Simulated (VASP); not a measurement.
# TiMo59S119 (a cell with a defect) in VASP: notebook

The runs below take TiMo59S119 (a cell with a defect) through single point, with PBE.

Everything below comes from runs of VASP 6.6.1. Logs are shortened: lines on timing, memory, paths and dates and some standing lists are left out, and cuts for length are marked.

## Step 1: The cell of the first run

The cell holds a defect, 179 atoms: a = 15.612 Å, b = 16.224 Å, c = 12.083 Å, α = 90.00°, β = 90.00°, γ = 90.00°.

## Step 2: Single point, PBE

File INCAR:

```
SYSTEM = TiMo59S119
  PREC = Accurate
  ENCUT = 400
  EDIFF = 1E-6
  ISMEAR = -1
  SIGMA = 0.01
  LREAL = Auto
  LASPH = .True.
  NELM = 120
  ALGO = Normal
  ISIF = 2
  LWAVE = .False.
  LCHARG = .False.
  GGA = PE
  NBANDS = 871
  GGA_COMPAT = .False.
  LUSENCCL = .False.
```

File KPOINTS:

```
regular mesh
0
Gamma
  1 1 1
  0 0 0
```

File POSCAR:

```
TiMo59S119
1.0
   15.6116446600      0.0000001400      0.0000000000
   -0.0000001500     16.2240970400      0.0000000000
    0.0000000000      0.0000000000     12.0827026900
Mo S Ti
59 119 1
Direct
   -0.0001692305      0.2216135044      0.2501905474
    0.0997374103      0.0550943442      0.2501645598
   -0.0001336812      0.1111471409      0.7502681505
    0.0998025561      0.2777819299      0.7502899999
    0.0003916361      0.5557553051      0.2502097484
    0.0989555612      0.3883115326      0.2503060017
[... 171 lines left out ...]
    0.9006352917      0.9442568567      0.1196773633
    0.6197509803      0.5444651799      0.2549808664
```

Potentials or basis: VASP PAW PBE potentials, release 64 (Mo_sv, S, Ti_sv).

On the command line:

```bash
$ cat potpaw_PBE.64/Mo_sv/POTCAR potpaw_PBE.64/S/POTCAR potpaw_PBE.64/Ti_sv/POTCAR > POTCAR
$ mpirun -np 1 vasp_gam > vasp.out
```

OUTCAR:

```text
SYSTEM = TiMo59S119
   PREC = Accurate
   ENCUT = 400
   EDIFF = 1E-6
   ISMEAR = -1
   LREAL = Auto
   LASPH = .True.
   NELM = 120
   ISIF = 2
   GGA = PE

 ion  position               nearest neighbor table
   1  1.000  0.222  0.250-  63 2.39  67 2.39 158 2.39 162 2.39  66 2.39  62 2.39  13 3.11  48 3.11
                            49 3.12   6 3.12  53 3.12   2 3.12
   2  0.100  0.055  0.250-  86 2.39  90 2.39  66 2.39  62 2.39  79 2.39  83 2.39  49 3.11  13 3.11
                             9 3.11  21 3.11  14 3.12   1 3.12
   3  1.000  0.111  0.750- 156 2.39 160 2.39  65 2.39  61 2.39  60 2.39  64 2.39   4 3.12  15 3.12
                            50 3.12  59 3.12  51 3.12  12 3.12
   4  0.100  0.278  0.750-  88 2.39  64 2.39  84 2.39  60 2.39  69 2.39  73 2.39  19 3.12  51 3.12
                             3 3.12   7 3.12  16 3.12  15 3.12
   5  0.000  0.556  0.250-  71 2.38 166 2.39  75 2.39 170 2.39  74 2.40  70 2.40  52 3.07  17 3.07
                            57 3.11  10 3.12   6 3.12  53 3.13
   6  0.099  0.388  0.250-  94 2.38  98 2.38  70 2.39  74 2.39  63 2.39  67 2.39  53 3.10   1 3.12
                            18 3.12   5 3.12  13 3.13  17 3.13
   7  1.000  0.444  0.750-  72 2.39  69 2.39  68 2.39 164 2.39  73 2.39 168 2.39  51 3.12  19 3.12
                             4 3.12  54 3.12   8 3.12  55 3.12
   8  0.100  0.611  0.750-  92 2.39  96 2.39  68 2.39  72 2.39  77 2.39  81 2.39  23 3.12  11 3.12
                            19 3.12  55 3.12   7 3.12  20 3.13
   9  0.000  0.889  0.250-  79 2.39  78 2.39  83 2.39  82 2.39 178 2.39 174 2.39   2 3.11  57 3.11
[... 25 lines left out ...]
  22  0.302  0.721  0.251- 102 2.40 106 2.40 125 2.41  95 2.41 129 2.41  99 2.41  34 3.09  29 3.09
                            17 3.13  33 3.13  10 3.16  21 3.16
  23  0.200  0.778  0.750-  81 2.39 104 2.39 101 2.39  77 2.39 100 2.39 105 2.39  24 3.12   8 3.12
                            12 3.12  20 3.12  11 3.12  35 3.12
  24  0.300  0.944  0.750- 123 2.39 127 2.39 100 2.39 104 2.39  89 2.39  85 2.39  23 3.12  15 3.12
                            12 3.12  36 3.12  27 3.12  35 3.13
  25  0.399  0.222  0.250- 110 2.39 114 2.39 111 2.39 115 2.39  87 2.39  91 2.39  18 3.09  14 3.10
                            26 3.11  13 3.12  30 3.13  37 3.15
  26  0.500  0.056  0.250- 126 2.38 130 2.38 137 2.39 133 2.39 114 2.39 110 2.39  37 3.11  25 3.11
                            33 3.12  44 3.12  14 3.13  38 3.14
  27  0.400  0.111  0.750-  89 2.39 109 2.39  85 2.39 113 2.39 108 2.39 112 2.39  36 3.12  16 3.12
                            39 3.12  28 3.12  15 3.12  24 3.12
  28  0.500  0.278  0.750- 135 2.39 117 2.39 112 2.39 131 2.39 108 2.39 120 2.39  31 3.12  39 3.12
                            16 3.12  40 3.12  42 3.12  27 3.12
  29  0.386  0.548  0.256- 122 2.20  95 2.34 118 2.35  99 2.37 121 2.39  17 2.95  18 2.97  22 3.09
                            30 3.12
  30  0.498  0.389  0.251- 121 2.39 115 2.39 111 2.39 118 2.40 145 2.42 141 2.42  18 3.12  29 3.12
                            25 3.13 179 3.15  37 3.15  41 3.16
  31  0.400  0.445  0.750- 117 2.39 120 2.39  97 2.39  93 2.39 116 2.40 119 2.40  20 3.12  28 3.12
                            42 3.12  32 3.12  19 3.12  16 3.12
  32  0.500  0.611  0.750- 139 2.39 143 2.39 116 2.39 124 2.39 119 2.39 128 2.39  42 3.12  43 3.12
                            35 3.12  20 3.12  31 3.12  46 3.12
  33  0.398  0.891  0.251- 103 2.38 107 2.39 126 2.40 129 2.40 130 2.41 125 2.41  34 2.96  21 3.08
                            14 3.08  26 3.12  22 3.13  44 3.19
  34  0.499  0.737  0.256- 122 2.20 125 2.34 149 2.35 129 2.36 153 2.39  33 2.96  44 2.97  22 3.09
                            45 3.12
  35  0.400  0.778  0.750- 101 2.39 127 2.39 105 2.39 123 2.39 128 2.40 124 2.40  46 3.12  32 3.12
                            20 3.12  23 3.12  36 3.12  24 3.13
  36  0.500  0.945  0.750- 147 2.39 123 2.39 127 2.39 151 2.39 109 2.39 113 2.39  27 3.12  39 3.12
                            47 3.12  24 3.12  46 3.12  35 3.12
  37  0.601  0.221  0.250- 133 2.39 137 2.39 134 2.39 138 2.39 111 2.40 115 2.40  41 3.07  38 3.11
                            26 3.11  48 3.12  25 3.15  30 3.15
  38  0.701  0.056  0.250- 150 2.38 154 2.39 157 2.39 161 2.39 133 2.40 137 2.40  44 3.09  48 3.10
                            37 3.11  56 3.12  49 3.12  26 3.14
  39  0.600  0.111  0.750- 136 2.39 109 2.39 132 2.39 113 2.39 131 2.39 135 2.39  40 3.12  27 3.12
                            36 3.12  28 3.12  50 3.12  47 3.12
  40  0.700  0.278  0.750- 140 2.39 144 2.39 131 2.39 135 2.39 159 2.39 155 2.39  39 3.12  54 3.12
                            28 3.12  50 3.12  51 3.12  42 3.12
  41  0.701  0.384  0.251- 134 2.38 138 2.38 165 2.40 145 2.40 169 2.40 141 2.41 179 2.89  37 3.07
                            48 3.08  53 3.12  30 3.16  52 3.23
  42  0.600  0.445  0.750- 117 2.39 120 2.39 144 2.39 140 2.39 139 2.40 143 2.40  32 3.12  43 3.12
                            31 3.12  28 3.12  40 3.12  54 3.12
  43  0.700  0.611  0.750- 148 2.39 167 2.39 152 2.39 163 2.39 139 2.40 143 2.40  32 3.12  42 3.12
[... 150 lines left out ...]
 177  0.800  0.778  0.121-  56 2.39  45 2.39  57 2.40
 178  0.901  0.944  0.120-  56 2.39  49 2.39   9 2.39
 179  0.620  0.544  0.255- 122 2.18 141 2.33 142 2.33 145 2.36 146 2.36  52 2.88  41 2.89  30 3.15
                            45 3.15

  LATTYP: Found a simple orthorhombic cell.
 ALAT       =    12.0827026900
 B/A-ratio  =     1.2920656132
 C/A-ratio  =     1.3427539729

  Lattice vectors:

 A1 = (   0.0000000000,   0.0000000000,  12.0827026900)
 A2 = (  15.6116446600,   0.0000001400,   0.0000000000)
 A3 = (  -0.0000001500,  16.2240970400,   0.0000000000)

Analysis of symmetry for initial positions (statically):
=====================================================================
 Subroutine PRICEL returns:
 Original cell was already a primitive cell.

 Routine SETGRP: Setting up the symmetry group for a
 simple orthorhombic supercell.

 Subroutine GETGRP returns: Found  1 space group operations
 (whereof  1 operations were pure point group operations)
 out of a pool of  8 trial point group operations.

The static configuration has the point symmetry C_1 .

Analysis of symmetry for dynamics (positions and initial velocities):
=====================================================================
 Subroutine PRICEL returns:
 Original cell was already a primitive cell.

 Routine SETGRP: Setting up the symmetry group for a
 simple orthorhombic supercell.

 Subroutine GETGRP returns: Found  1 space group operations
 (whereof  1 operations were pure point group operations)
 out of a pool of  8 trial point group operations.

The dynamic configuration has the point symmetry C_1 .

 Subroutine INISYM returns: Found  1 space group operations
 (whereof  1 operations are pure point group operations),
 and found     1 'primitive' translations

----------------------------------------------------------------------------------------

                                     Primitive cell

  volume of cell :    3060.3654

  direct lattice vectors                    reciprocal lattice vectors
    15.611644660  0.000000140  0.000000000     0.064054750  0.000000001 -0.000000000
    -0.000000150 16.224097040  0.000000000    -0.000000001  0.061636712  0.000000000
     0.000000000  0.000000000 12.082702690     0.000000000 -0.000000000  0.082762940

  length of vectors
    15.611644660 16.224097040 12.082702690     0.064054750  0.061636712  0.082762940

  position of ions in fractional coordinates (direct lattice)
     0.999830770  0.221613504  0.250190547
     0.099737410  0.055094344  0.250164560
     0.999866319  0.111147141  0.750268150
     0.099802556  0.277781930  0.750290000
     0.000391636  0.555755305  0.250209748
     0.098955561  0.388311533  0.250306002
[... 103 lines left out ...]
     0.399620101  0.111172162  0.380727567
     0.499657417  0.277153663  0.379477019
   k-points           NKPTS =      1   k-points in BZ     NKDIM =      1   number of bands    NBANDS=    871
   number of dos      NEDOS =    301   number of ions     NIONS =    179
   total plane-waves  NPLWV = 933120
   dimension x,y,z NGX =   108 NGY =  108 NGZ =   80
   dimension x,y,z NGXF=   216 NGYF=  216 NGZF=  160
   ions per type =              59 119   1
   NGX,Y,Z   is equivalent  to a cutoff of  11.50, 11.07, 11.01 a.u.
   NGXF,Y,Z  is equivalent  to a cutoff of  23.00, 22.13, 22.01 a.u.
 SYSTEM =  TiMo59S119
   PREC   = accura    normal or accurate (medium, high low for compatibility)
   ISTART =      0    job   : 0-new  1-cont  2-samecut
   ICHARG =      2    charge: 1-file 2-atom 10-const
   ISPIN  =      1    spin polarized calculation?
   LNONCOLLINEAR =      F non collinear calculations
   LSORBIT =      F    spin-orbit coupling
   LASPH  =      T    aspherical Exc in radial PAW
   ENCUT  =  400.0 eV  29.40 Ry    5.42 a.u.  25.46 26.46 19.70*2*pi/ulx,y,z
   NELM   =    120;   NELMIN=  2; NELMDL= -5     # of ELM steps
   EDIFF  = 0.1E-05   stopping-criterion for ELM
   LREAL  =      T    real-space projection
   EDIFFG = 0.1E-04   stopping-criterion for IOM
   NSW    =      0    number of steps for IOM
   IBRION =     -1    ionic relax: 0-MD 1-quasi-New 2-CG
   NFREE  =      0    steps in history (QN), initial steepest desc. (CG)
   ISIF   =      2    stress and relaxation
   ISYM   =      2    0-nonsym 1-usesym 2-fastsym
   POTIM  = 0.5000    time-step for ionic-motion
   TEBEG  =    0.0;   TEEND  =   0.0 temperature during run
   PSTRESS=    0.0 pullay stress
   NELECT =    1552.0000    total number of electrons
   NUPDOWN=      -1.0000    fix difference up-down
   EMIN   =  10.00;   EMAX   =-10.00  energy-range for DOS
   EFERMI =   0.00;   METHOD = LEGACY
   ISMEAR =    -1;   SIGMA  =   0.01  broadening in eV -4-tet -1-fermi 0-gaus
   EFERMI_NEDOS =   21; number of points for ismear=-14 and -15
   IALGO  =     38    algorithm
   IMIX   =      4    mixing-type and parameters
     AMIX     =   0.40;   BMIX     =  1.00
     AMIX_MAG =   1.60;   BMIX_MAG =  1.00
  volume/ion in A,a.u.               =      17.10       115.38
  Fermi-wavevector in a.u.,A,eV,Ry     =   1.305512  2.467061 23.189259  1.704362
  Thomas-Fermi vector in A             =   2.436376
   LORBIT       =      0    0 simple, 1 ext, 2 COOP (PROOUT), +10 PAW based schemes
   GGA     = PE    functional components
   LHFCALC =     F    Hartree Fock is set to
   AEXX    =    0.0000 exact exchange contribution
   IVDW    =     0    specifies the selected vdW correction
   LEPSILON=     F    determine dielectric tensor
   LRPA    =     F    only Hartree local field effects (RPA)
 non-spin polarized calculation
  energy-cutoff  :      400.00
  volume of cell :     3060.37
 maximum number of plane-waves:     27791
 NGX is ok and might be reduce to   108
   NGX = 51   NGY = 53   NGZ = 39

 number of electron    1552.0000448 magnetization

 Free energy of the ion-electron system (eV)
  ---------------------------------------------------
  ext. energy  EPLUGINS =         0.00000000
  ---------------------------------------------------
  free energy    TOTEN  =     -1292.96169518 eV

  energy without entropy =    -1292.96169511  energy(sigma->0) =    -1292.96169515

 E-fermi :   8.1845     XC(G=0): -11.0628

 val. band max:        8.0242547367   @ k =   0.0000   0.0000   0.0000
 cond. band min:       8.3447395417   @ k =   0.0000   0.0000   0.0000
 fundamental gap:      0.3204848050
 Fermi energy:         8.1844984876

 k-point     1 :       0.0000    0.0000    0.0000
  band No.  band energies     occupation
      1     -53.4963      2.00000
      2     -53.4250      2.00000
      3     -53.4236      2.00000
      4     -53.4165      2.00000
      5     -53.4144      2.00000
      6     -53.4117      2.00000
[... 780 lines left out ...]
    787       9.1422      0.00000
    788       9.2068      0.00000
 [bands above 788 left out]

------------------------ aborting loop because EDIFF is reached ----------------------------------------

  FORCE on cell =-STRESS in cart. coord.  units (eV):
  Direction    XX          YY          ZZ          XY          YZ          ZX
  --------------------------------------------------------------------------------------
  -------------------------------------------------------------------------------------
  Total      135.4663660    136.3448140     93.1729841      0.4212099      0.2313203     -0.4235218
  in kB       70.9200088     71.3798982     48.7783724      0.2205138      0.1211019     -0.2217242
  external PRESSURE =      63.6927598 kB  Pullay stress =       0.0000000 kB

 VOLUME and BASIS-vectors are now :
 -----------------------------------------------------------------------------
  energy-cutoff  :      400.00
  volume of cell :     3060.37
      direct lattice vectors                 reciprocal lattice vectors
    15.611644660  0.000000140  0.000000000     0.064054750  0.000000001 -0.000000000
    -0.000000150 16.224097040  0.000000000    -0.000000001  0.061636712  0.000000000
     0.000000000  0.000000000 12.082702690     0.000000000 -0.000000000  0.082762940

 POSITION                                       TOTAL-FORCE (eV/Angst)
 -----------------------------------------------------------------------------------
     15.60900      3.59548      3.02298        -0.001949      0.003623     -0.002098
      1.55707      0.89386      3.02266         0.001854      0.003516     -0.003179
     15.60956      1.80326      9.06527        -0.000005     -0.000561      0.000218
      1.55808      4.50676      9.06553         0.001428     -0.000074      0.001189
      0.00611      9.01663      3.02321        -0.001274     -0.012582     -0.001286
      1.54486      6.30000      3.02437         0.008238      0.002836      0.002716
[... 171 lines left out ...]
     14.06040     15.31971      1.44603        -0.005517     -0.005851      0.010622
      9.67533      8.83346      3.08086        -0.258650      0.145702      0.180208
 -----------------------------------------------------------------------------------
    total drift:                                0.008089      0.000761     -0.009083

  FREE ENERGIE OF THE ION-ELECTRON SYSTEM (eV)
  ---------------------------------------------------
  free  energy   TOTEN  =     -1292.9616951826 eV

  energy  without entropy=    -1292.9616951078  energy(sigma->0) =    -1292.96169515
```

Wall time 5.1 min (1 × NVIDIA H100 80GB with 1 thread of AMD EPYC 7R13 (Zen 3), shared host); peak memory 2.5 GiB.

What came out:

```
Free energy   : -1292.9617 eV
Pressure      : 6.4 GPa
Largest force : 1.976 eV/Å
```

Levels at points of the mesh, in eV from the Fermi level:
| k point | band 773 | band 774 | band 775 | band 776 | band 777 | band 778 | band 779 | band 780 |
| --- | --- | --- | --- | --- | --- | --- | --- | --- |
| (0.00, 0.00, 0.00) | -0.80 | -0.68 | -0.60 | -0.16 | 0.16 | 0.52 | 0.63 | 0.72 |

Caveat: the k points lie up to 0.52 Å⁻¹ apart.

## Step 3: Single point, PBE

File INCAR:

```
PREC     = Accurate       # precision mode
ENCUT    = 400            # plane-wave cutoff, eV
EDIFF    = 1E-6           # SCF threshold, eV
ISMEAR   = -1             # smearing method
SIGMA    = 0.01           # smearing width, eV
LREAL    = Auto         
LASPH    = True           # aspherical terms in the spheres
NELM     = 120            # most SCF steps
ALGO     = Normal         # electronic algorithm
ISIF     = 2              # what is computed and relaxed
LWAVE    = False          # write WAVECAR
LCHARG   = False          # write CHGCAR
GGA      = PE             # functional
NBANDS   = 871            # bands
GGA_COMPAT= False        
LUSENCCL = False
```

File KPOINTS:

```
Automatic mesh
0
Gamma
  1 1 1
```

File POSCAR:

```
TiMo59S119
1.0
   15.6116446600      0.0000001400      0.0000000000
   -0.0000001500     16.2240970400      0.0000000000
    0.0000000000      0.0000000000     12.0827026900
Mo S Ti
59 119 1
Direct
   -0.0001692305      0.2216141824      0.2511313965
    0.0997374103      0.0550950222      0.2511596187
   -0.0001325923      0.1111468327      0.7510669784
    0.0998035810      0.2777816833      0.7510448807
    0.0003924688      0.5557559214      0.2511176578
    0.0989559455      0.3883119640      0.2510175147
[... 171 lines left out ...]
    0.9006852544      0.9443060428      0.1206118397
    0.6197542471      0.5444625295      0.2463841142
```

Potentials or basis: VASP PAW PBE potentials, release 64 (Mo_sv, S, Ti_sv).

On the command line:

```bash
$ cat potpaw_PBE.64/Mo_sv/POTCAR potpaw_PBE.64/S/POTCAR potpaw_PBE.64/Ti_sv/POTCAR > POTCAR
$ mpirun -np 1 vasp_gam > vasp.out
```

It took 5.2 min on 1 × NVIDIA H100 80GB with 1 thread of AMD EPYC 7R13 (Zen 3), shared host; peak memory 2.5 GiB.

It converged, with:

```yaml
Free_energy: -1292.9617 eV
Pressure: 6.4 GPa
Largest_force: 1.976 eV/Å
```

Stress tensor (GPa, compression positive):
```
 7.09  0.02  0.02
 0.02  7.14 -0.01
 0.02 -0.01  4.88
```

Levels at points of the mesh, in eV from the Fermi level:
| k point | band 774 | band 775 | band 776 | band 777 | band 778 | band 779 |
| --- | --- | --- | --- | --- | --- | --- |
| (0.00, 0.00, 0.00) | -0.68 | -0.60 | -0.16 | 0.16 | 0.52 | 0.63 |

Caveat: the k points lie up to 0.52 Å⁻¹ apart.
